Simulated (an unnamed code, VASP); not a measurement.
## One calculation of KI, two programs

INCAR

```
  PREC = Accurate
  ENCUT = 400
  EDIFF = 1E-8
  ISMEAR = -1
  SIGMA = 0.02
  LREAL = False
  LASPH = True
  NELM = 120
  ALGO = Normal
  ISIF = 2
  LWAVE = False
  LCHARG = False
  GGA = PE
  LEFG = True
  NBANDS = 15
  GGA_COMPAT = False
```

File KPOINTS:

```
regular mesh
0
Gamma
  6 6 6
```

POSCAR

```
KI
1.0
    0.0000000000      3.4728423075      3.6302865000
    3.4728423075      0.0000000000      3.6302865000
    3.4728423075      3.4728423075      0.0000000000
K I
1 1
Direct
    0.0000000000      0.0000000000      0.0000000000
    0.5000000000      0.5000000000      0.5000000000
```

Input for the unnamed code:

```yaml
crystal:
  lattice:
    - [0.0, 3.4728423075, 3.6302865]
    - [3.4728423075, 0.0, 3.6302865]
    - [3.4728423075, 3.4728423075, 0.0]
  atoms:
    - { symbol: K, position: [0.0, 0.0, 0.0] }
    - { symbol: I, position: [0.5, 0.5, 0.5] }
kpoints:
  mp_grid: { grid: [6, 6, 6] }
scf:
  occupations: { method: fermi_dirac, width: 0.02 }
hamiltonian:
  xc: pbe
  pseudopotentials: { kind: paw }
output:
  forces: true
  stress: true
  eigenvalues: true
  efg: { contact_densities: true }
```

Change from the starting cell: z stretched by +3 % at fixed volume, PAW files.

Alike in both runs: task electric field gradients; functional PBE; k mesh 6 × 6 × 6; occupations fermi-dirac, width 0.02 eV; no spin polarisation.

|  | VASP | unnamed code |
| --- | --- | --- |
| version | VASP 6.6.1 | unnamed code |
| potentials or method | VASP PAW PBE potentials, release 64 (K_sv, I) | PAW with the unnamed code's default frozen-core files, scalar-relativistic |
| plane-wave cutoff (eV) | 400 | 420 |
| valence electrons in the cell | 16 | 26 |

VASP gave:

```
gap on the k mesh at the Fermi level (eV)                     : 3.97
pressure (GPa)                                                : 0.8
traceless stress, the component that is largest in VASP (GPa) : -0.76
size of Vzz on the site where it differs most (V/Å²)          : 9.5
```

Task: Estimate the unnamed code's values.

Result: gap on the k mesh at the Fermi level (eV): 3.98; pressure (GPa): 0.8; traceless stress, the component that is largest in VASP (GPa): -0.75; size of Vzz on the site where it differs most (V/Å²): 9.1.

The functional is the same, so the differences come from potentials, cutoffs and numerics. VASP's potentials hold 16 valence electrons a cell and the unnamed code's 26, so a difference there can come from the potentials and not from the codes.

Spin-orbit coupling is off throughout.
